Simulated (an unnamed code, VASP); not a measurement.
Two plane-wave programs on SnO2

```
Sn O
1.0
     4.78800    0.00000    0.00000
     0.00000    4.86658    0.00000
     0.00000    0.00000    3.24090
Sn O
2 4
Direct
  0.50000 0.50000 0.50000
  0.00000 0.00000 0.00000
  0.30499 0.30873 0.00000
  0.80499 0.19127 0.50000
  0.19501 0.80873 0.50000
  0.69501 0.69127 0.00000
```

Alike in both runs: functional r2SCAN; k mesh 6 × 6 × 8; occupations gaussian, width 0.02 eV; no spin polarisation.

The unnamed code relaxed the structure, and its values are those at the end. VASP's run is a single point on that final structure, the one shown.

```csv
,VASP,unnamed code
version,VASP 6.6.1,unnamed code
potentials or method,"VASP PAW PBE potentials, release 64 (Sn_d, O)","scalar-relativistic, plane waves, PAW"
plane-wave cutoff (eV),520,500
valence electrons in the cell,52,52
```

The unnamed code gave:

| Item | Value |
| --- | --- |
| gap on the k mesh at the Fermi level (eV) | 1.32 |
| least direct gap on the mesh (eV) | 1.32 |
| pressure (GPa) | -7.7 |
| rms of the force components (eV/Å) | 0.003 |

**Question.** Estimate VASP's values.

**Answer.** gap on the k mesh at the Fermi level (eV): 1.34; least direct gap on the mesh (eV): 1.34; pressure (GPa): -6.8; rms of the force components (eV/Å): 0.012.

VASP's potentials were made for PBE, not for r2SCAN. The unnamed code's warnings: stress scf threshold loose.

Time and hardware:

|  | unnamed code | VASP |
| --- | --- | --- |
| wall time | 68 s | not given |
| run on | 1 thread | 1 core |
| processor | Intel Xeon 6975P-C (Granite Rapids) | Intel Xeon 8259CL |
| launch command | `dft run input.yaml --threads 1 --pin off --max-ram 2560MiB --backend cpu --events-out ev --progress --plain --runs-dir out` | `mpirun -np 1 vasp_std > vasp.out` |

Each time is that of a single run on a shared host, so it is rough. The unnamed code's time covers its whole relaxation, of 4 steps. The unnamed code was a development build. These times show the scale of the cost.
